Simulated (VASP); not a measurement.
The system is PtSe2, a slab with vacuum.

```
Pt Se
1.0
     3.66576    0.00000    0.00000
    -1.83288    3.17464    0.00000
     0.00000    0.00000   30.06206
Pt Se
1 2
Direct
  0.00000 0.00000 0.29938
  0.33333 0.66667 0.34389
  0.66667 0.33333 0.25487
```

This cell differs from its parent crystal: strain -1.0%.

Base run:

| Item | Value |
| --- | --- |
| Program | VASP 6.6.1 |
| Functional | PBE |
| Potentials or basis | VASP PAW PBE potentials, release 64 (Pt, Se) |
| Cutoff | 520 eV |
| k mesh | 12 × 12 × 1 |
| Occupations | fermi-dirac, width 0.02 eV |
| Spin | no spin polarisation |

Its results: band gap on the k mesh 1.34 eV, indirect (least direct gap 1.66 eV); largest force 0.198 eV/Å.

Problem. The run is repeated on the same cell with these changes: functional from PBE to r2SCAN; occupations from fermi-dirac, width 0.02 eV to gaussian, width 0.01 eV. What comes out?

Solution. Band gap on the k mesh 1.56 eV, indirect (least direct gap 1.90 eV); largest force 0.015 eV/Å.

Caveats: spin-orbit coupling is left out, which moves the levels of the heavy elements; the PAW data sets were made with another functional, which shifts forces and pressure a little (some runs).

A k mesh can miss the band edges.

Wall time of the runs with 3 atoms in the input: PBE single point, 3.7 min; r2SCAN single point, 12 min. They ran on one MPI rank of Intel Xeon Platinum 8259CL (Skylake/Cascade Lake). Launch command: `mpirun -np 1 vasp_std > vasp.out`. This isn't a like-for-like benchmark. The hosts were shared, so the times are rough.
